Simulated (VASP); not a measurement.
# Ho2O (P4_2/nmc) in VASP: further runs

Ho2O is run at these levels: PBE; tasks: single point.

Everything below comes from runs of VASP 6.6.1. Logs are shortened: lines on timing, memory, paths and dates and some standing lists are left out, and cuts for length are marked.

## (1) The cell of the first run

Symmetry: P4_2/nmc, No. 137, tetragonal system. Conventional cell: a = 3.779 Å, b = 3.779 Å, c = 10.672 Å, α = 90.00°, β = 90.00°, γ = 90.00°. Within 2.9 Å of Ho (site symmetry 2mm) lie 2 O at 2.23 Å. Within 2.9 Å of O (site symmetry -4m2) lie 4 Ho at 2.23 Å.

## (2) Single point, PBE (25.40 Å³/atom)

INCAR reads:

```
ALGO = Normal
EDIFF = 1E-6
ENCUT = 600
GGA = PE
GGA_COMPAT = F
ISIF = 2
ISMEAR = 0
LASPH = T
LCHARG = T
LELF = T
LMAXMIX = 6
LREAL = F
LVHAR = T
LWAVE = F
NBANDS = 33
NELM = 200
PREC = Accurate
SIGMA = 0.1
```

KPOINTS reads:

```
k-points
0
Gamma
  8 8 4
```

POSCAR reads:

```
Ho2O
1.0
    3.7787921734      0.0000000000      0.0000000000
    0.0000000000      3.7787921734      0.0000000000
    0.0000000000      0.0000000000     10.6716217456
Ho O
4 2
Direct
    0.5000000000      0.0000000000      0.1105402012
    0.5000000000      0.0000000000      0.6105402012
    0.0000000000      0.5000000000      0.3894597988
    0.0000000000      0.5000000000      0.8894597988
    0.0000000000      0.0000000000      0.5000000000
    0.5000000000      0.5000000000      0.0000000000
```

Potentials or basis: VASP PAW PBE potentials, release 64 (Ho_3, O), 4f in core.

Launch:

```sh
> cat potpaw_PBE.64/Ho_3/POTCAR potpaw_PBE.64/O/POTCAR > POTCAR
> mpirun -np 1 vasp_std > vasp.out
```

OUTCAR:

```text
EDIFF = 1E-6
   ENCUT = 600
   GGA = PE
   ISIF = 2
   ISMEAR = 0
   LASPH = T
   LREAL = F
   NELM = 200
   PREC = Accurate

 ion  position               nearest neighbor table
   1  0.500  0.000  0.111-   6 2.23   6 2.23   4 3.56   4 3.56   4 3.56   4 3.56
   2  0.500  0.000  0.611-   5 2.23   5 2.23   3 3.56   3 3.56   3 3.56   3 3.56
   3  0.000  0.500  0.389-   5 2.23   5 2.23   2 3.56   2 3.56   2 3.56   2 3.56
   4  0.000  0.500  0.889-   6 2.23   6 2.23   1 3.56   1 3.56   1 3.56   1 3.56
   5  0.000  0.000  0.500-   2 2.23   3 2.23   3 2.23   2 2.23
   6  0.500  0.500  0.000-   1 2.23   4 2.23   1 2.23   4 2.23

  LATTYP: Found a simple tetragonal cell.
 ALAT       =     3.7787921734
 C/A-ratio  =     2.8240827375

  Lattice vectors:

 A1 = (   3.7787921734,   0.0000000000,   0.0000000000)
 A2 = (   0.0000000000,   3.7787921734,   0.0000000000)
 A3 = (   0.0000000000,   0.0000000000,  10.6716217456)

Analysis of symmetry for initial positions (statically):
=====================================================================
 Subroutine PRICEL returns:
 Original cell was already a primitive cell.

 Routine SETGRP: Setting up the symmetry group for a
 simple tetragonal supercell.

 Subroutine GETGRP returns: Found 16 space group operations
 (whereof  8 operations were pure point group operations)
 out of a pool of 16 trial point group operations.

The static configuration has the point symmetry D_2d.
 The point group associated with its full space group is D_4h.

Analysis of symmetry for dynamics (positions and initial velocities):
=====================================================================
 Subroutine PRICEL returns:
 Original cell was already a primitive cell.

 Routine SETGRP: Setting up the symmetry group for a
 simple tetragonal supercell.

 Subroutine GETGRP returns: Found 16 space group operations
 (whereof  8 operations were pure point group operations)
 out of a pool of 16 trial point group operations.

The dynamic configuration has the point symmetry D_2d.
 The point group associated with its full space group is D_4h.

 Subroutine INISYM returns: Found 16 space group operations
 (whereof  8 operations are pure point group operations),
 and found     1 'primitive' translations

----------------------------------------------------------------------------------------

                                     Primitive cell

  volume of cell :     152.3830

  direct lattice vectors                    reciprocal lattice vectors
     3.778792173  0.000000000  0.000000000     0.264634824  0.000000000  0.000000000
     0.000000000  3.778792173  0.000000000     0.000000000  0.264634824  0.000000000
     0.000000000  0.000000000 10.671621746     0.000000000  0.000000000  0.093706470

  length of vectors
     3.778792173  3.778792173 10.671621746     0.264634824  0.264634824  0.093706470

  position of ions in fractional coordinates (direct lattice)
     0.500000000  0.000000000  0.110540201
     0.500000000  0.000000000  0.610540201
     0.000000000  0.500000000  0.389459799
     0.000000000  0.500000000  0.889459799
     0.000000000  0.000000000  0.500000000
     0.500000000  0.500000000  0.000000000

  ion indices of the primitive-cell ions
   primitive index   ion index
                 1           1
                 2           2
                 3           3
                 4           4
                 5           5
                 6           6

----------------------------------------------------------------------------------------

 KPOINTS: k-points

Automatic generation of k-mesh.
 Grid dimensions read from file:
 generate k-points for:    8    8    4

 Generating k-lattice:

  Cartesian coordinates                     Fractional coordinates (reciprocal lattice)
     0.033079353  0.000000000  0.000000000     0.125000000  0.000000000  0.000000000
     0.000000000  0.033079353  0.000000000     0.000000000  0.125000000  0.000000000
     0.000000000  0.000000000  0.023426617     0.000000000  0.000000000  0.250000000

  Length of vectors
     0.033079353  0.033079353  0.023426617

  Shift w.r.t. Gamma in fractional coordinates (k-lattice)
     0.000000000  0.000000000  0.000000000

 Subroutine IBZKPT returns following result:
 ===========================================

 Found     45 irreducible k-points:

 Following reciprocal coordinates:
            Coordinates               Weight
  0.000000  0.000000  0.000000      1.000000
  0.125000  0.000000  0.000000      4.000000
  0.250000  0.000000  0.000000      4.000000
  0.375000  0.000000  0.000000      4.000000
  0.500000  0.000000  0.000000      2.000000
  0.125000  0.125000  0.000000      4.000000
[... 16 lines left out ...]
  0.375000  0.125000  0.250000     16.000000
  0.500000  0.125000  0.250000      8.000000
 [... further k-points ...]
   k-points           NKPTS =     45   k-points in BZ     NKDIM =     45   number of bands    NBANDS=     33
   number of dos      NEDOS =    301   number of ions     NIONS =      6
   total plane-waves  NPLWV =  81000
   dimension x,y,z NGX =    30 NGY =   30 NGZ =   90
   dimension x,y,z NGXF=    60 NGYF=   60 NGZF=  180
   ions per type =               4   2
   NGX,Y,Z   is equivalent  to a cutoff of  13.20, 13.20, 14.02 a.u.
   NGXF,Y,Z  is equivalent  to a cutoff of  26.40, 26.40, 28.04 a.u.
 SYSTEM =  unknown system
   PREC   = accura    normal or accurate (medium, high low for compatibility)
   ISTART =      0    job   : 0-new  1-cont  2-samecut
   ICHARG =      2    charge: 1-file 2-atom 10-const
   ISPIN  =      1    spin polarized calculation?
   LNONCOLLINEAR =      F non collinear calculations
   LSORBIT =      F    spin-orbit coupling
   LASPH  =      T    aspherical Exc in radial PAW
   ENCUT  =  600.0 eV  44.10 Ry    6.64 a.u.   7.55  7.55 21.31*2*pi/ulx,y,z
   NELM   =    200;   NELMIN=  2; NELMDL= -5     # of ELM steps
   EDIFF  = 0.1E-05   stopping-criterion for ELM
   LREAL  =      F    real-space projection
   EDIFFG = 0.1E-04   stopping-criterion for IOM
   NSW    =      0    number of steps for IOM
   IBRION =     -1    ionic relax: 0-MD 1-quasi-New 2-CG
   NFREE  =      0    steps in history (QN), initial steepest desc. (CG)
   ISIF   =      2    stress and relaxation
   ISYM   =      2    0-nonsym 1-usesym 2-fastsym
   POTIM  = 0.5000    time-step for ionic-motion
   TEBEG  =    0.0;   TEEND  =   0.0 temperature during run
   PSTRESS=    0.0 pullay stress
   NELECT =      48.0000    total number of electrons
   NUPDOWN=      -1.0000    fix difference up-down
   EMIN   =  10.00;   EMAX   =-10.00  energy-range for DOS
   EFERMI =   0.00;   METHOD = LEGACY
   ISMEAR =     0;   SIGMA  =   0.10  broadening in eV -4-tet -1-fermi 0-gaus
   EFERMI_NEDOS =   21; number of points for ismear=-14 and -15
   IALGO  =     38    algorithm
   IMIX   =      4    mixing-type and parameters
     AMIX     =   0.40;   BMIX     =  1.00
     AMIX_MAG =   1.60;   BMIX_MAG =  1.00
  volume/ion in A,a.u.               =      25.40       171.39
  Fermi-wavevector in a.u.,A,eV,Ry     =   1.113892  2.104951 16.881503  1.240755
  Thomas-Fermi vector in A             =   2.250481
   LORBIT       =      0    0 simple, 1 ext, 2 COOP (PROOUT), +10 PAW based schemes
   GGA     = PE    functional components
   LHFCALC =     F    Hartree Fock is set to
   AEXX    =    0.0000 exact exchange contribution
   IVDW    =     0    specifies the selected vdW correction
   LEPSILON=     F    determine dielectric tensor
   LRPA    =     F    only Hartree local field effects (RPA)
 non-spin polarized calculation
 Gauss-broadening in eV      SIGMA  =   0.10
  energy-cutoff  :      600.00
  volume of cell :      152.38
 maximum number of plane-waves:      5122
   NGX = 15   NGY = 15   NGZ = 43

 number of electron      48.0000006 magnetization

 Free energy of the ion-electron system (eV)
  ---------------------------------------------------
  ext. energy  EPLUGINS =         0.00000000
  ---------------------------------------------------
  free energy    TOTEN  =       -39.45166884 eV

  energy without entropy =      -39.43730886  energy(sigma->0) =      -39.44448885

 E-fermi :   2.9475     XC(G=0):  -9.4949

 val. band max:        2.9443210691   @ k =   0.5000   0.5000   0.0000
 cond. band min:       2.9839921488   @ k =   0.5000   0.5000   0.2500
 fundamental gap:      0.0396710797
 Fermi energy:         2.9474861350

 k-point     1 :       0.0000    0.0000    0.0000
  band No.  band energies     occupation
      1     -21.8971      2.00000
      2     -21.8252      2.00000
      3     -21.4649      2.00000
      4     -21.4649      2.00000
      5     -21.4387      2.00000
      6     -21.4387      2.00000
[... 25 lines left out ...]
     32       6.4952      0.00000
     33       6.5185      0.00000

 k-point     2 :       0.1250    0.0000    0.0000
  band No.  band energies     occupation
      1     -21.9095      2.00000
      2     -21.8667      2.00000
      3     -21.5000      2.00000
      4     -21.4853      2.00000
      5     -21.4574      2.00000
      6     -21.4332      2.00000
[... 25 lines left out ...]
     32       6.5151      0.00000
     33       6.7102      0.00000

 k-point     3 :       0.2500    0.0000    0.0000
  band No.  band energies     occupation
      1     -21.9783      2.00000
      2     -21.9742      2.00000
      3     -21.5675      2.00000
      4     -21.5208      2.00000
      5     -21.4383      2.00000
      6     -21.4196      2.00000
[... 25 lines left out ...]
     32       6.3348      0.00000
     33       6.4329      0.00000

 k-point     4 :       0.3750    0.0000    0.0000
  band No.  band energies     occupation
      1     -22.0934      2.00000
      2     -22.0803      2.00000
      3     -21.5787      2.00000
      4     -21.5529      2.00000
      5     -21.4162      2.00000
      6     -21.4061      2.00000
[... 673 lines left out ...]
     32       6.0057      0.00000
     33       6.2306      0.00000

 k-point    23 :       0.3750    0.1250    0.2500
  band No.  band energies     occupation
      1     -22.1126      2.00000
      2     -22.0942      2.00000
      3     -21.5757      2.00000
      4     -21.5408      2.00000
      5     -21.4492      2.00000
      6     -21.4473      2.00000
[... 25 lines left out ...]
     32       5.7122      0.00000
     33       6.3351      0.00000

 k-point    24 :       0.5000    0.1250    0.2500
  band No.  band energies     occupation
      1     -22.1508      2.00000
      2     -22.1508      2.00000
      3     -21.5660      2.00000
      4     -21.5660      2.00000
      5     -21.4377      2.00000
      6     -21.4377      2.00000
[... 25 lines left out ...]
     32       5.5383      0.00000
     33       6.6074      0.00000

 [... further k-points ...]

------------------------ aborting loop because EDIFF is reached ----------------------------------------

  FORCE on cell =-STRESS in cart. coord.  units (eV):
  Direction    XX          YY          ZZ          XY          YZ          ZX
  --------------------------------------------------------------------------------------
  -------------------------------------------------------------------------------------
  Total       -1.9730686     -1.9730686     -2.1674799      0.0000000      0.0000000     -0.0000000
  in kB      -20.7451385    -20.7451385    -22.7892070      0.0000000      0.0000000     -0.0000000
  external PRESSURE =     -21.4264947 kB  Pullay stress =       0.0000000 kB

 VOLUME and BASIS-vectors are now :
 -----------------------------------------------------------------------------
  energy-cutoff  :      600.00
  volume of cell :      152.38
      direct lattice vectors                 reciprocal lattice vectors
     3.778792173  0.000000000  0.000000000     0.264634824  0.000000000  0.000000000
     0.000000000  3.778792173  0.000000000     0.000000000  0.264634824  0.000000000
     0.000000000  0.000000000 10.671621746     0.000000000  0.000000000  0.093706470

 POSITION                                       TOTAL-FORCE (eV/Angst)
 -----------------------------------------------------------------------------------
      1.88940      0.00000      1.17964         0.000000      0.000000      0.123090
      1.88940      0.00000      6.51545         0.000000      0.000000      0.123090
      0.00000      1.88940      4.15617        -0.000000      0.000000     -0.123090
      0.00000      1.88940      9.49198        -0.000000      0.000000     -0.123090
      0.00000      0.00000      5.33581        -0.000000      0.000000     -0.000000
      1.88940      1.88940      0.00000        -0.000000     -0.000000     -0.000000
 -----------------------------------------------------------------------------------
    total drift:                                0.000000      0.000000     -0.000000

  FREE ENERGIE OF THE ION-ELECTRON SYSTEM (eV)
  ---------------------------------------------------
  free  energy   TOTEN  =       -39.4516688395 eV

  energy  without entropy=      -39.4373088644  energy(sigma->0) =      -39.44448885
```

It took 2.7 min on 1 thread of AMD EPYC 9R45 (Zen 5), shared host; peak memory 0.38 GiB.

Results:

| Quantity | Value |
| --- | --- |
| Free energy | -39.4517 eV |
| Pressure | -2.1 GPa |
| Largest force | 0.123 eV/Å |
| Band gap on the k mesh | zero (bands 24 and 25 overlap by 0.20 eV) |

Forces on the atoms (eV/Å):
```
Ho   0.000  0.000  0.123
Ho   0.000  0.000  0.123
Ho   0.000  0.000 -0.123
Ho   0.000  0.000 -0.123
O    0.000  0.000  0.000
O    0.000  0.000  0.000
```

Stress tensor (GPa, compression positive):
```
-2.07  0.00  0.00
 0.00 -2.07  0.00
 0.00  0.00 -2.28
```

Caveat: spin-orbit coupling is left out, which moves the levels of the heavy elements; the 4f electrons are frozen in the core, so they carry no moment and show no levels; the run has no spin polarisation. Spin polarisation is off, so any magnetic state and its effect on volume and gap are missing.

(Continued in part 2 of 2.)
